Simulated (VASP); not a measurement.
# Fe (Fm-3m) in VASP: further runs

Runs on Fe. Level: PBE. Tasks: single point.

All numbers are computed with VASP 6.6.1; they aren't measurements. Logs are shortened: lines on timing, memory, paths and dates and some standing lists are left out, and cuts for length are marked.

### 1 The cell of the first run

Symmetry: Fm-3m, No. 225, cubic system. Conventional cell: a = 3.412 Å, b = 3.412 Å, c = 3.412 Å, α = 90.00°, β = 90.00°, γ = 90.00°. Fe (site symmetry m-3m) has 12 Fe at 2.41 Å within 3.2 Å.

### 2 Single point, PBE, collinear spin, ferromagnetic start (volume scaled by 0.9405)

File INCAR:

```
PREC = Accurate
ENCUT = 520
EDIFF = 1E-7
ISMEAR = -1
SIGMA = 0.05
LREAL = False
LASPH = True
NELM = 150
ALGO = Normal
ISIF = 2
LWAVE = False
LCHARG = False
ISPIN = 2
MAGMOM = 3
LORBIT = 11
LMAXMIX = 4
GGA = PE
NBANDS = 14
```

File KPOINTS:

```
Automatic mesh
0
Gamma
  18 18 18
```

File POSCAR:

```
Fe
1.0
    0.0000000000      1.7060758964      1.7060758964
    1.7060758964      0.0000000000      1.7060758964
    1.7060758964      1.7060758964      0.0000000000
Fe
1
Direct
    0.0000000000      0.0000000000      0.0000000000
```

Potentials or basis: VASP PAW PBE potentials, release 64 (Fe).

Run with:

```bash
$ cat potpaw_PBE.64/Fe/POTCAR > POTCAR
$ mpirun -np 1 vasp_std > vasp.out
```

OUTCAR:

```text
PREC = Accurate
   ENCUT = 520
   EDIFF = 1E-7
   ISMEAR = -1
   LREAL = False
   LASPH = True
   NELM = 150
   ISIF = 2
   ISPIN = 2
   LORBIT = 11
   GGA = PE

 ion  position               nearest neighbor table
   1  0.000  0.000  0.000-

  LATTYP: Found a face centered cubic cell.
 ALAT       =     3.4121517928

  Lattice vectors:

 A1 = (   0.0000000000,   1.7060758964,   1.7060758964)
 A2 = (   1.7060758964,   0.0000000000,   1.7060758964)
 A3 = (   1.7060758964,   1.7060758964,   0.0000000000)

Analysis of symmetry for initial positions (statically):
=====================================================================
 Subroutine PRICEL returns:
 Original cell was already a primitive cell.

 Routine SETGRP: Setting up the symmetry group for a
 face centered cubic supercell.

 Subroutine GETGRP returns: Found 48 space group operations
 (whereof 48 operations were pure point group operations)
 out of a pool of 48 trial point group operations.

The static configuration has the point symmetry O_h .

Analysis of symmetry for dynamics (positions and initial velocities):
=====================================================================
 Subroutine PRICEL returns:
 Original cell was already a primitive cell.

 Routine SETGRP: Setting up the symmetry group for a
 face centered cubic supercell.

 Subroutine GETGRP returns: Found 48 space group operations
 (whereof 48 operations were pure point group operations)
 out of a pool of 48 trial point group operations.

The dynamic configuration has the point symmetry O_h .

Analysis of structural, dynamic, and magnetic symmetry:
=====================================================================
 Subroutine PRICEL returns:
 Original cell was already a primitive cell.

 Routine SETGRP: Setting up the symmetry group for a
 face centered cubic supercell.

 Subroutine GETGRP returns: Found 48 space group operations
 (whereof 48 operations were pure point group operations)
 out of a pool of 48 trial point group operations.

The overall configuration has the point symmetry O_h .

 Subroutine INISYM returns: Found 48 space group operations
 (whereof 48 operations are pure point group operations),
 and found     1 'primitive' translations

----------------------------------------------------------------------------------------

                                     Primitive cell

  volume of cell :       9.9317

  direct lattice vectors                    reciprocal lattice vectors
     0.000000000  1.706075896  1.706075896    -0.293070198  0.293070198  0.293070198
     1.706075896  0.000000000  1.706075896     0.293070198 -0.293070198  0.293070198
     1.706075896  1.706075896  0.000000000     0.293070198  0.293070198 -0.293070198

  length of vectors
[... 123 lines left out ...]
  ---------------------------------------------------
  free energy    TOTEN  =        -8.07630209 eV

  energy without entropy =       -8.06334248  energy(sigma->0) =       -8.06982229

 E-fermi :   7.2377     XC(G=0): -13.9360

 val. band max:        7.2274840512   @ k =   0.3333   0.1111   0.0000
 cond. band min:       7.2378183632   @ k =   0.2778   0.2222   0.0000
 fundamental gap:      0.0103343120
 Fermi energy:         7.2377292650

 spin component 1

 k-point     1 :       0.0000    0.0000    0.0000
  band No.  band energies     occupation
      1      -1.9033      1.00000
      2       5.2476      1.00000
      3       5.2476      1.00000
      4       5.2476      1.00000
      5       6.5434      1.00000
      6       6.5434      1.00000
      7      30.7804      0.00000
      8      36.3456      0.00000
      9      36.3456      0.00000
     10      36.3456      0.00000
     11      40.1391      0.00000
     12      40.1391      0.00000
     13      40.1391      0.00000
     14      41.7352      0.00000
[... 379 lines left out ...]
      3       5.4240      1.00000
      4       5.5016      1.00000
      5       6.5257      1.00000
      6       7.0098      0.98964
      7      24.3358      0.00000
      8      30.4275      0.00000
      9      34.2732      0.00000
     10      36.9474      0.00000
     11      39.0340      0.00000
     12      39.3377      0.00000
     13      43.6454      0.00000
     14      46.1320      0.00000

 [... further k-points ...]

 spin component 2

 k-point     1 :       0.0000    0.0000    0.0000
  band No.  band energies     occupation
      1      -1.8120      1.00000
      2       5.7240      1.00000
      3       5.7240      1.00000
      4       5.7240      1.00000
      5       7.7084      0.00008
      6       7.7085      0.00008
      7      30.6720      0.00000
      8      36.5637      0.00000
      9      36.5637      0.00000
     10      36.5637      0.00000
     11      40.2984      0.00000
     12      40.2984      0.00000
     13      40.2984      0.00000
     14      41.5007      0.00000
[... 379 lines left out ...]
      3       6.0854      1.00000
      4       6.1608      1.00000
      5       7.4843      0.00716
      6       7.9785      0.00000
      7      24.5437      0.00000
      8      30.4581      0.00000
      9      34.4359      0.00000
     10      37.1931      0.00000
     11      39.1086      0.00000
     12      39.5363      0.00000
     13      43.7274      0.00000
     14      46.4980      0.00000

 [... further k-points ...]

------------------------ aborting loop because EDIFF is reached ----------------------------------------

  FORCE on cell =-STRESS in cart. coord.  units (eV):
  Direction    XX          YY          ZZ          XY          YZ          ZX
  --------------------------------------------------------------------------------------
  -------------------------------------------------------------------------------------
  Total        0.8626877      0.8626877      0.8626877     -0.0000000      0.0000000     -0.0000000
  in kB      139.1679203    139.1679203    139.1679203     -0.0000000      0.0000000     -0.0000000
  external PRESSURE =     139.1679203 kB  Pullay stress =       0.0000000 kB

 VOLUME and BASIS-vectors are now :
 -----------------------------------------------------------------------------
  energy-cutoff  :      520.00
  volume of cell :        9.93
      direct lattice vectors                 reciprocal lattice vectors
     0.000000000  1.706075896  1.706075896    -0.293070198  0.293070198  0.293070198
     1.706075896  0.000000000  1.706075896     0.293070198 -0.293070198  0.293070198
     1.706075896  1.706075896  0.000000000     0.293070198  0.293070198 -0.293070198

 POSITION                                       TOTAL-FORCE (eV/Angst)
 -----------------------------------------------------------------------------------
      0.00000      0.00000      0.00000         0.000000      0.000000     -0.000000
 -----------------------------------------------------------------------------------
    total drift:                                0.000000     -0.000000      0.000000

  FREE ENERGIE OF THE ION-ELECTRON SYSTEM (eV)
  ---------------------------------------------------
  free  energy   TOTEN  =        -8.0763020910 eV

  energy  without entropy=       -8.0633424830  energy(sigma->0) =       -8.06982229

 total charge

# of ion       s       p       d       tot
------------------------------------------
    1        0.552   0.665   6.362   7.579

 magnetization (x)

# of ion       s       p       d       tot
------------------------------------------
    1       -0.004  -0.012   0.736   0.720
```

OSZICAR:

```text
N       E                     dE             d eps       ncg     rms          rms(c)
DAV:   1     0.214386662192E+02    0.21439E+02   -0.38188E+03 12062   0.726E+02
DAV:   2    -0.795672662194E+01   -0.29395E+02   -0.27210E+02 12132   0.130E+02
DAV:   3    -0.877396812253E+01   -0.81724E+00   -0.80794E+00 13140   0.223E+01
DAV:   4    -0.877634643560E+01   -0.23783E-02   -0.23781E-02 12978   0.110E+00
DAV:   5    -0.877635585993E+01   -0.94243E-05   -0.94252E-05 13272   0.695E-02    0.142E+01
DAV:   6    -0.812847987986E+01    0.64788E+00   -0.86255E+00 14166   0.349E+01    0.202E+00
DAV:   7    -0.809067045162E+01    0.37809E-01   -0.23462E-01 12996   0.547E+00    0.171E+00
DAV:   8    -0.808175477861E+01    0.89157E-02   -0.70010E-03 14316   0.643E-01    0.630E-01
DAV:   9    -0.807671401699E+01    0.50408E-02   -0.59594E-03 13458   0.472E-01    0.296E-01
DAV:  10    -0.807612390268E+01    0.59011E-03   -0.17732E-03 13986   0.316E-01    0.164E-01
DAV:  11    -0.807625743465E+01   -0.13353E-03   -0.65594E-04 14748   0.196E-01    0.846E-02
DAV:  12    -0.807628007558E+01   -0.22641E-04   -0.69005E-05 14832   0.581E-02    0.293E-02
DAV:  13    -0.807629074867E+01   -0.10673E-04   -0.78971E-06 14098   0.207E-02    0.298E-02
DAV:  14    -0.807629812727E+01   -0.73786E-05   -0.21507E-05 14488   0.388E-02    0.126E-02
DAV:  15    -0.807630195924E+01   -0.38320E-05   -0.34697E-05 14182   0.433E-02    0.185E-03
DAV:  16    -0.807630207403E+01   -0.11479E-06   -0.97626E-07 13180   0.729E-03    0.124E-03
DAV:  17    -0.807630209099E+01   -0.16965E-07   -0.63693E-08  6976   0.234E-03
   1 F= -.80763021E+01 E0= -.80698223E+01  d E =-.129596E-01  mag=     0.7317
```

Wall time 49 s (1 thread of Intel Xeon Platinum 8124M at 3.00GHz (Skylake/Cascade Lake), shared host); peak memory 0.16 GiB.

Results:

```yaml
Free_energy: -8.0763 eV
Pressure: 13.9 GPa
Net_moment: 0.73 μB per cell
Site_moments: Fe +0.72 μB
Valence_electrons_inside_the_program's_atomic_spheres: Fe 7.58
```

Caveat: the cell differs from its parent crystal (volume scaled by 0.9405).

### 3 Single point, PBE, collinear spin, ferromagnetic start (volume scaled by 0.98)

File INCAR:

```
SYSTEM = Fe
PREC = Accurate
ENCUT = 520
EDIFF = 1E-6
ISMEAR = -1
SIGMA = 0.05
LREAL = .False.
LASPH = .True.
NELM = 150
ALGO = Normal
ISIF = 2
LWAVE = .False.
LCHARG = .True.
ISPIN = 2
MAGMOM = 3
LORBIT = 11
LMAXMIX = 4
GGA = PE
LELF = .True.
LVHAR = .True.
NBANDS = 14
```

File KPOINTS:

```
regular mesh
0
Gamma
  18 18 18
  0 0 0
```

File POSCAR:

```
Fe
1.0
    0.0000000000      1.7296335702      1.7296335702
    1.7296335702      0.0000000000      1.7296335702
    1.7296335702      1.7296335702      0.0000000000
Fe
1
Direct
    0.0000000000      0.0000000000      0.0000000000
```

Potentials or basis: VASP PAW PBE potentials, release 64 (Fe).

Run with:

```bash
$ cat potpaw_PBE.64/Fe/POTCAR > POTCAR
$ mpirun -np 1 vasp_std > vasp.out
```

Wall time 42 s (1 thread of Intel Xeon Platinum 8124M at 3.00GHz (Skylake/Cascade Lake), shared host); peak memory 0.16 GiB.

Results (log left out):

* Free energy: -8.0993 eV
* Pressure: 4.1 GPa
* Net moment: 0.96 μB per cell
* Site moments: Fe +0.95 μB
* Valence electrons inside the program's atomic spheres: Fe 7.47

Levels at points of the mesh, in eV from the Fermi level:
Spin up:
| k point | band 2 | band 3 | band 4 | band 5 | band 6 | band 7 |
| --- | --- | --- | --- | --- | --- | --- |
| (0.00, 0.00, 0.00) | -1.98 | -1.98 | -1.98 | -0.85 | -0.85 | 23.19 |
| (0.50, 0.00, 0.00) | -2.29 | -2.29 | 0.04 | 0.42 | 0.42 | 7.91 |
| (0.50, 0.50, 0.00) | -4.45 | 0.13 | 0.83 | 0.83 | 3.07 | 11.17 |
Spin down:
```csv
k point,band 2,band 3,band 4,band 5,band 6,band 7
"(0.00, 0.00, 0.00)",-1.33,-1.33,-1.33,0.65,0.65,23.04
"(0.50, 0.00, 0.00)",-1.22,-1.22,0.13,1.49,1.49,8.41
"(0.50, 0.50, 0.00)",-3.95,1.58,1.58,1.71,3.17,11.94
```

Caveat: the cell differs from its parent crystal (volume scaled by 0.98).

### 4 Single point, PBE, collinear spin, ferromagnetic start

This run uses another cell than the first one, of 10.56 Å³/atom, 1.063 times its volume.

File INCAR:

```
SYSTEM = Fe
PREC = Accurate
ENCUT = 520
EDIFF = 1E-6
ISMEAR = -1
SIGMA = 0.05
LREAL = .FALSE.
LASPH = .TRUE.
NELM = 150
ALGO = Normal
ISIF = 2
LWAVE = .FALSE.
LCHARG = .TRUE.
ISPIN = 2
MAGMOM = 3
LORBIT = 11
LMAXMIX = 4
GGA = PE
LELF = .TRUE.
LVHAR = .TRUE.
NBANDS = 14
```

File KPOINTS:

```
Automatic mesh
0
G
  18 18 18
  0 0 0
```

File POSCAR:

```
Fe
1.0
    0.0000000000      1.7413206381      1.7413206381
    1.7413206381      0.0000000000      1.7413206381
    1.7413206381      1.7413206381      0.0000000000
Fe
1
Direct
    0.0000000000      0.0000000000      0.0000000000
```

Run with:

```bash
$ cat potpaw_PBE.64/Fe/POTCAR > POTCAR
$ mpirun -np 1 vasp_std > vasp.out
```

Wall time 40 s (1 thread of Intel Xeon Platinum 8124M at 3.00GHz (Skylake/Cascade Lake), shared host); peak memory 0.16 GiB.

The run converged. Its results:

```yaml
Free_energy: -8.1018 eV
Pressure: -0.1 GPa
Net_moment: 1.05 μB per cell
Site_moments: Fe +1.03 μB
Valence_electrons_inside_the_program's_atomic_spheres: Fe 7.42
```

Levels at points of the mesh, in eV from the Fermi level:
Spin up:
```tsv
k point	band 1	band 2	band 3	band 4	band 5	band 6	band 7	band 8	band 9
(0.00, 0.00, 0.00)	-8.83	-1.96	-1.96	-1.96	-0.90	-0.90	23.03	28.09	28.09
(0.50, 0.00, 0.00)	-4.96	-2.27	-2.27	0.04	0.35	0.35	7.69	21.59	26.20
(0.50, 0.50, 0.00)	-5.30	-4.35	0.06	0.76	0.76	3.02	10.92	15.69	15.69
```
Spin down:
```
           k point  band 1  band 2  band 3  band 4  band 5  band 6  band 7  band 8
(0.00, 0.00, 0.00)   -8.72   -1.25   -1.25   -1.25    0.72    0.72   22.86   28.37
(0.50, 0.00, 0.00)   -4.52   -1.12   -1.12    0.13    1.52    1.52    8.24   21.44
(0.50, 0.50, 0.00)   -4.31   -3.79    1.59    1.59    1.75    3.12   11.75   15.92
```

### 5 The runs side by side

```tsv
cell	gap on the mesh (eV)	pressure (GPa)	moment (μB)
a = 2.413 Å, angles 60.0°, 1 atom	none	13.9	0.73
a = 2.446 Å, angles 60.0°, 1 atom	none	4.1	0.96
a = 2.463 Å, angles 60.0°, 1 atom	none	-0.1	1.05
```

Alike in all rows: task single point; level PBE; potentials or basis VASP PAW PBE potentials, release 64 (Fe); spin collinear, ferromagnetic start; k mesh 18 × 18 × 18; cutoff (eV) 520; smearing fermi-dirac 0.05 eV.

Total energies depend on the potentials used, so only differences within one code and one set of settings carry meaning.
